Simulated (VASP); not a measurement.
# Si65N2 (a cell with a defect) in VASP: single point with PBE

Aim: the single point of Si65N2 (a cell with a defect) with PBE.

All numbers are computed with VASP 6.6.1; they aren't measurements. Logs are shortened: lines on timing, memory, paths and dates and some standing lists are left out, and cuts for length are marked.

**1. The cell of the first run**

The cell holds a defect, 67 atoms: a = 10.939 Å, b = 10.939 Å, c = 10.939 Å, α = 90.00°, β = 90.00°, γ = 90.00°.

**2. Single point, PBE**

INCAR

```
  PREC = Accurate
  ENCUT = 520
  EDIFF = 1E-6
  ISMEAR = 0
  SIGMA = 0.02
  LREAL = Auto
  LASPH = T
  NELM = 60
  ALGO = Normal
  ISIF = 2
  LWAVE = F
  LCHARG = T
  GGA = PE
  LELF = T
  LVHAR = T
  NBANDS = 174
  LUSENCCL = F
```

KPOINTS

```
Automatic mesh
0
Gamma
  2 2 2
  0.5 0.5 0.5
```

POSCAR

```
Si65N2
1.0
   10.9394000000      0.0000000000      0.0000000000
    0.0000000000     10.9394000000      0.0000000000
    0.0000000000      0.0000000000     10.9394000000
N Si
2 65
Direct
    0.1369154296      0.1379194836      0.0225280301
   -0.0128584716     -0.0119618239      0.1032818020
    0.0336429371      0.0322021446      0.9570108739
    0.2448533308      0.2459872336     -0.0211657662
    0.0914853954      0.0934796704      0.1690068093
    0.8792207852      0.8803962341      0.1493253752
    0.1752611734      0.9167103799      0.6694845566
   -0.0086757825      0.2522966128      0.2687488556
    0.2516808742     -0.0073918305      0.2648056458
    0.1246654584      0.3784057555      0.3798721767
    0.3749590743      0.1258527670      0.3781772525
    0.3653842707      0.3659113360      0.1221124526
   -0.0048473354     -0.0033224439      0.5024436035
   -0.0034580240      0.2597311563      0.7452596327
    0.3311867861      0.0773925216      0.6776779002
    0.2531716275      0.2531988875      0.5023725687
    0.1166300581      0.1328849685      0.6177563662
    0.1245533412      0.3830519539      0.8685767388
    0.3903630331      0.1306533541      0.8760597036
    0.3775782557      0.3767108073      0.6295226449
    0.0002563227      0.4977378410      0.0037538598
   -0.0006876078      0.7430865186      0.2594515755
    0.2476423225      0.4969018389      0.2483314480
    0.2506458260      0.7492710584      0.0046019297
    0.1232159689      0.6248080340      0.1274364590
    0.1238261422      0.8685928504      0.3837723515
    0.3729864727      0.6200997761      0.3748070222
    0.3731473652      0.8755167246      0.1293333107
   -0.0006902306      0.5018104467      0.5028697415
   -0.0077336124      0.7437015907      0.7574144047
    0.2517448727      0.5055427002      0.7489493115
    0.2477562445      0.7446723826      0.5040154145
    0.1209113231      0.6258680097      0.6296891034
    0.1292295381      0.8638502132      0.8692260109
    0.3756169650      0.6239801954      0.8807351378
    0.3867235538      0.8629113519      0.6230206862
    0.5005568433     -0.0012026000      0.0047916915
    0.4964562383      0.2485476773      0.2484760388
    0.7413277139     -0.0001476049      0.2603077841
    0.7536636012      0.2476441762      0.0036665887
    0.6253809195      0.1237129074      0.1275500756
    0.6208387312      0.3745629564      0.3746780614
    0.8640648773      0.1251275570      0.3854268422
    0.8768996226      0.3718612256      0.1299664860
    0.4988444414      0.0050966340      0.5050965055
    0.5095972063      0.2595257950      0.7559817502
    0.7474802885      0.0004601624      0.7487417560
    0.7438451775      0.2535349843      0.5045433546
    0.6234348168      0.1287652569      0.6294400763
    0.6310271499      0.3793607910      0.8829091734
    0.8718804919      0.1321925742      0.8629272460
    0.8706705265      0.3811252969      0.6237454875
    0.4985364982      0.4979028681      0.0059714117
    0.4975514192      0.7492705631      0.2540253917
    0.7488123610      0.4984530389      0.2515642429
    0.7572699833      0.7581081540      0.0094721187
    0.6255642590      0.6281524498      0.1292048360
    0.6197834109      0.8730807084      0.3821009237
    0.8716362670      0.6214110576      0.3801502201
    0.4994597281      0.5002811627      0.5014767212
    0.5049856391      0.7477624739      0.7607614867
    0.7497352552      0.5028749694      0.7553834969
    0.7476467851      0.7487139825      0.5033824464
    0.6237993680      0.6242681492      0.6287570062
    0.6291819292      0.8768950872      0.8815851278
    0.8710680758      0.6231852068      0.8840763505
    0.8726628013      0.8716416523      0.6294682896
```

Potentials or basis: VASP PAW PBE potentials, release 64 (N, Si).

The run is started by

```
> cat potpaw_PBE.64/N/POTCAR potpaw_PBE.64/Si/POTCAR > POTCAR
> mpirun -np 1 vasp_std > vasp.out
```

OUTCAR:

```text
PREC = Accurate
   ENCUT = 520
   EDIFF = 1E-6
   ISMEAR = 0
   LREAL = Auto
   LASPH = T
   NELM = 60
   ISIF = 2
   GGA = PE

 ion  position               nearest neighbor table
   1  0.137  0.138  0.023-   4 1.74   5 1.75   3 1.77
   2  0.987  0.988  0.103-   6 1.74   3 1.75   5 1.77
   3  0.034  0.032  0.957-   2 1.75   1 1.77  51 2.32  34 2.33   5 2.50
   4  0.245  0.246  0.979-   1 1.74  19 2.32  18 2.33  12 2.43
   5  0.091  0.093  0.169-   1 1.75   2 1.77   9 2.32   8 2.33   3 2.50
   6  0.879  0.880  0.149-   2 1.74  22 2.33  39 2.34  56 2.43
   7  0.175  0.917  0.669-  34 2.32  36 2.44  15 2.45  17 2.51  32 2.73  13 2.83  30 2.92
   8  0.991  0.252  0.269-   5 2.33  43 2.35  10 2.35  44 2.36
   9  0.252  0.993  0.265-   5 2.32  11 2.34  26 2.34  28 2.37
  10  0.125  0.378  0.380-   8 2.35  29 2.35  23 2.36  16 2.38
  11  0.375  0.126  0.378-   9 2.34  45 2.35  16 2.36  38 2.36
  12  0.365  0.366  0.122-  38 2.37  23 2.37  53 2.41   4 2.43
  13  0.995  0.997  0.502-  17 2.36  67 2.37  26 2.37  43 2.38   7 2.83
  14  0.997  0.260  0.745-  52 2.33  51 2.34  17 2.37  18 2.37
  15  0.331  0.077  0.678-  19 2.34   7 2.45  36 2.50  17 2.51  45 2.75  16 2.85  46 2.92
  16  0.253  0.253  0.502-  17 2.36  11 2.36  20 2.37  10 2.38  15 2.85
  17  0.117  0.133  0.618-  16 2.36  13 2.36  14 2.37  15 2.51   7 2.51
  18  0.125  0.383  0.869-   4 2.33  31 2.33  14 2.37  21 2.37
  19  0.390  0.131  0.876-   4 2.32  46 2.33  15 2.34  37 2.35
  20  0.378  0.377  0.630-  60 2.36  31 2.36  16 2.37  46 2.38
  21  0.000  0.498  0.004-  25 2.36  66 2.37  18 2.37  44 2.37
  22  0.999  0.743  0.259-   6 2.33  59 2.34  26 2.36  25 2.37
  23  0.248  0.497  0.248-  25 2.36  10 2.36  27 2.37  12 2.37
  24  0.251  0.749  0.005-  34 2.35  28 2.36  35 2.36  25 2.37
  25  0.123  0.625  0.127-  23 2.36  21 2.36  22 2.37  24 2.37
  26  0.124  0.869  0.384-  32 2.33   9 2.34  22 2.36  13 2.37
  27  0.373  0.620  0.375-  60 2.36  54 2.37  23 2.37  32 2.39
  28  0.373  0.876  0.129-  24 2.36   9 2.37  37 2.37  54 2.37
  29  0.999  0.502  0.503-  59 2.34  52 2.34  10 2.35  33 2.35
  30  0.992  0.744  0.757-  66 2.33  34 2.34  33 2.37  67 2.37   7 2.92
  31  0.252  0.506  0.749-  18 2.33  33 2.34  20 2.36  35 2.37
  32  0.248  0.745  0.504-  26 2.33  33 2.35  36 2.38  27 2.39   7 2.73
[... 33 lines left out ...]
  66  0.871  0.623  0.884-  30 2.33  62 2.34  21 2.37  56 2.37
  67  0.873  0.872  0.629-  47 2.36  63 2.36  13 2.37  30 2.37

  LATTYP: Found a simple cubic cell.
 ALAT       =    10.9394000000

  Lattice vectors:

 A1 = (  10.9394000000,   0.0000000000,   0.0000000000)
 A2 = (   0.0000000000,  10.9394000000,   0.0000000000)
 A3 = (   0.0000000000,   0.0000000000,  10.9394000000)

Analysis of symmetry for initial positions (statically):
=====================================================================
 Subroutine PRICEL returns:
 Original cell was already a primitive cell.

 Routine SETGRP: Setting up the symmetry group for a
 simple cubic supercell.

 Subroutine GETGRP returns: Found  1 space group operations
 (whereof  1 operations were pure point group operations)
 out of a pool of 48 trial point group operations.

The static configuration has the point symmetry C_1 .

Analysis of symmetry for dynamics (positions and initial velocities):
=====================================================================
 Subroutine PRICEL returns:
 Original cell was already a primitive cell.

 Routine SETGRP: Setting up the symmetry group for a
 simple cubic supercell.

 Subroutine GETGRP returns: Found  1 space group operations
 (whereof  1 operations were pure point group operations)
 out of a pool of 48 trial point group operations.

The dynamic configuration has the point symmetry C_1 .
[... 159 lines left out ...]

 KPOINTS: Automatic mesh

Automatic generation of k-mesh.
 Grid dimensions read from file:
 generate k-points for:    2    2    2

 Generating k-lattice:

  Cartesian coordinates                     Fractional coordinates (reciprocal lattice)
     0.045706346  0.000000000  0.000000000     0.500000000  0.000000000  0.000000000
     0.000000000  0.045706346  0.000000000     0.000000000  0.500000000  0.000000000
     0.000000000  0.000000000  0.045706346     0.000000000  0.000000000  0.500000000

  Length of vectors
     0.045706346  0.045706346  0.045706346

  Shift w.r.t. Gamma in fractional coordinates (k-lattice)
     0.500000000  0.500000000  0.500000000

 Subroutine IBZKPT returns following result:
 ===========================================

 Found      4 irreducible k-points:

 Following reciprocal coordinates:
            Coordinates               Weight
  0.250000  0.250000  0.250000      2.000000
 -0.250000  0.250000  0.250000      2.000000
 -0.250000 -0.250000  0.250000      2.000000
  0.250000 -0.250000  0.250000      2.000000
   k-points           NKPTS =      4   k-points in BZ     NKDIM =      4   number of bands    NBANDS=    174
   number of dos      NEDOS =    301   number of ions     NIONS =     67
   total plane-waves  NPLWV = 592704
   dimension x,y,z NGX =    84 NGY =   84 NGZ =   84
   dimension x,y,z NGXF=   168 NGYF=  168 NGZF=  168
   ions per type =               2  65
   NGX,Y,Z   is equivalent  to a cutoff of  12.77, 12.77, 12.77 a.u.
   NGXF,Y,Z  is equivalent  to a cutoff of  25.53, 25.53, 25.53 a.u.
 SYSTEM =  unknown system
   PREC   = accura    normal or accurate (medium, high low for compatibility)
   ISTART =      0    job   : 0-new  1-cont  2-samecut
   ICHARG =      2    charge: 1-file 2-atom 10-const
   ISPIN  =      1    spin polarized calculation?
   LNONCOLLINEAR =      F non collinear calculations
   LSORBIT =      F    spin-orbit coupling
   LASPH  =      T    aspherical Exc in radial PAW
   ENCUT  =  520.0 eV  38.22 Ry    6.18 a.u.  20.34 20.34 20.34*2*pi/ulx,y,z
   NELM   =     60;   NELMIN=  2; NELMDL= -5     # of ELM steps
   EDIFF  = 0.1E-05   stopping-criterion for ELM
   LREAL  =      T    real-space projection
   EDIFFG = 0.1E-04   stopping-criterion for IOM
   NSW    =      0    number of steps for IOM
   IBRION =     -1    ionic relax: 0-MD 1-quasi-New 2-CG
   NFREE  =      0    steps in history (QN), initial steepest desc. (CG)
   ISIF   =      2    stress and relaxation
   ISYM   =      2    0-nonsym 1-usesym 2-fastsym
   POTIM  = 0.5000    time-step for ionic-motion
   TEBEG  =    0.0;   TEEND  =   0.0 temperature during run
   PSTRESS=    0.0 pullay stress
   NELECT =     270.0000    total number of electrons
   NUPDOWN=      -1.0000    fix difference up-down
   EMIN   =  10.00;   EMAX   =-10.00  energy-range for DOS
   EFERMI =   0.00;   METHOD = LEGACY
   ISMEAR =     0;   SIGMA  =   0.02  broadening in eV -4-tet -1-fermi 0-gaus
   EFERMI_NEDOS =   21; number of points for ismear=-14 and -15
   IALGO  =     38    algorithm
   IMIX   =      4    mixing-type and parameters
     AMIX     =   0.40;   BMIX     =  1.00
     AMIX_MAG =   1.60;   BMIX_MAG =  1.00
  volume/ion in A,a.u.               =      19.54       131.86
  Fermi-wavevector in a.u.,A,eV,Ry     =   0.967244  1.827826 12.729072  0.935560
  Thomas-Fermi vector in A             =   2.097113
   LORBIT       =      0    0 simple, 1 ext, 2 COOP (PROOUT), +10 PAW based schemes
   GGA     = PE    functional components
   LHFCALC =     F    Hartree Fock is set to
   AEXX    =    0.0000 exact exchange contribution
   IVDW    =     0    specifies the selected vdW correction
   LEPSILON=     F    determine dielectric tensor
   LRPA    =     F    only Hartree local field effects (RPA)
 non-spin polarized calculation
 Gauss-broadening in eV      SIGMA  =   0.02
  energy-cutoff  :      520.00
  volume of cell :     1309.12
 maximum number of plane-waves:     35294
 NGX is ok and might be reduce to    84

 number of electron     269.9999998 magnetization

 Free energy of the ion-electron system (eV)
  ---------------------------------------------------
  ext. energy  EPLUGINS =         0.00000000
  ---------------------------------------------------
  free energy    TOTEN  =      -366.60983136 eV

  energy without entropy =     -366.60983136  energy(sigma->0) =     -366.60983136

 E-fermi :   6.0567     XC(G=0):  -9.4524

 val. band max:        5.9449432115   @ k =   0.2500  -0.2500   0.2500
 cond. band min:       6.5276190381   @ k =  -0.2500  -0.2500   0.2500
 fundamental gap:      0.5826758266
 Fermi energy:         6.0566635501

 k-point     1 :       0.2500    0.2500    0.2500
  band No.  band energies     occupation
      1     -11.3898      2.00000
      2      -9.5538      2.00000
      3      -6.1338      2.00000
      4      -5.6028      2.00000
      5      -5.3480      2.00000
      6      -5.1999      2.00000
[... 589 lines left out ...]
    146       7.6897      0.00000
    147       7.7419      0.00000
 [bands above 147 left out]

------------------------ aborting loop because EDIFF is reached ----------------------------------------

  FORCE on cell =-STRESS in cart. coord.  units (eV):
  Direction    XX          YY          ZZ          XY          YZ          ZX
  --------------------------------------------------------------------------------------
  -------------------------------------------------------------------------------------
  Total        9.5824697     10.0958893     21.7350548      0.1957881     -6.7672064     -2.5610199
  in kB       11.7275564     12.3559076     26.6005621      0.2396162     -8.2820814     -3.1343178
  external PRESSURE =      16.8946754 kB  Pullay stress =       0.0000000 kB

 VOLUME and BASIS-vectors are now :
 -----------------------------------------------------------------------------
  energy-cutoff  :      520.00
  volume of cell :     1309.12
      direct lattice vectors                 reciprocal lattice vectors
    10.939400000  0.000000000  0.000000000     0.091412692  0.000000000  0.000000000
     0.000000000 10.939400000  0.000000000     0.000000000  0.091412692  0.000000000
     0.000000000  0.000000000 10.939400000     0.000000000  0.000000000  0.091412692

 POSITION                                       TOTAL-FORCE (eV/Angst)
 -----------------------------------------------------------------------------------
      1.49777      1.50876      0.24644         0.011763      0.011890     -0.003664
     10.79874     10.80854      1.12984        -0.010935     -0.011024      0.008325
      0.36803      0.35227     10.46912         0.004603      0.003671      0.006896
      2.67855      2.69095     10.70786        -0.004483     -0.008489     -0.001016
      1.00080      1.02261      1.84883        -0.006898     -0.005977     -0.006540
      9.61815      9.63101      1.63353         0.004595      0.006770      0.000953
[... 59 lines left out ...]
      9.52896      6.81727      9.67126         0.001300      0.001643     -0.001099
      9.54641      9.53524      6.88601         0.001607      0.002216     -0.000849
 -----------------------------------------------------------------------------------
    total drift:                               -0.008597     -0.013949      0.004416

  FREE ENERGIE OF THE ION-ELECTRON SYSTEM (eV)
  ---------------------------------------------------
  free  energy   TOTEN  =      -366.6098313649 eV

  energy  without entropy=     -366.6098313649  energy(sigma->0) =     -366.60983136
```

It took 2.8 min on 1 × NVIDIA H100 80GB with 1 thread of Intel Xeon 8481C, shared host; peak memory 2 GiB.

Results:

```yaml
Free_energy: -366.6098 eV
Pressure: 1.7 GPa
Largest_force: 0.018 eV/Å
Band_gap_on_the_k_mesh: 0.58 eV
```

Forces in eV/Å, atoms in the order of the input:
```
N    0.012  0.012 -0.004
N   -0.011 -0.011  0.008
Si   0.005  0.004  0.007
Si  -0.004 -0.008 -0.001
Si  -0.007 -0.006 -0.007
Si   0.005  0.007  0.001
Si   0.010  0.006  0.008
Si   0.003 -0.004 -0.001
Si  -0.004  0.003  0.002
Si  -0.001  0.000 -0.002
Si   0.000 -0.002  0.000
Si   0.000  0.000  0.002
Si   0.000  0.000  0.002
Si  -0.002  0.000 -0.001
Si  -0.007 -0.008  0.003
Si  -0.001  0.001  0.003
Si   0.003 -0.001 -0.001
Si   0.003  0.000 -0.001
Si  -0.002  0.002 -0.003
Si  -0.001  0.000 -0.001
Si  -0.001 -0.002  0.000
Si  -0.002  0.002 -0.003
Si  -0.002 -0.001  0.001
Si   0.000  0.002  0.002
Si   0.001 -0.002  0.002
Si   0.002 -0.001  0.001
Si   0.001  0.000  0.000
Si   0.000  0.000  0.000
Si  -0.001  0.003  0.001
Si   0.002  0.000  0.000
Si  -0.001  0.001 -0.001
Si  -0.001  0.001  0.000
Si   0.003 -0.001 -0.002
Si  -0.004  0.003 -0.004
Si   0.000  0.000 -0.001
Si  -0.007  0.005 -0.003
Si   0.000  0.001  0.000
Si  -0.001 -0.002  0.000
Si   0.001 -0.002 -0.002
Si   0.002 -0.001  0.002
Si   0.001 -0.001  0.000
Si   0.002  0.000  0.000
Si   0.001  0.002 -0.003
Si   0.000  0.001  0.001
Si  -0.001 -0.001  0.002
Si  -0.002 -0.005  0.000
Si   0.001  0.002  0.000
Si  -0.001 -0.001  0.001
Si   0.000  0.000 -0.001
Si  -0.001 -0.001 -0.004
Si   0.005  0.000 -0.001
Si   0.002  0.001  0.001
Si   0.002  0.000 -0.001
Si  -0.003  0.000  0.001
Si   0.001  0.001 -0.001
Si   0.000 -0.002 -0.001
Si   0.000 -0.002  0.001
Si   0.003  0.003 -0.002
Si   0.004  0.002  0.000
Si  -0.002 -0.001  0.001
Si  -0.001 -0.001 -0.002
Si  -0.001  0.000  0.001
Si  -0.003  0.000  0.002
Si   0.002  0.000 -0.001
Si  -0.003  0.000  0.000
Si   0.001  0.002 -0.001
Si   0.002  0.002 -0.001
```

Stress tensor (GPa, compression positive):
```
 1.17  0.02 -0.31
 0.02  1.24 -0.83
-0.31 -0.83  2.66
```
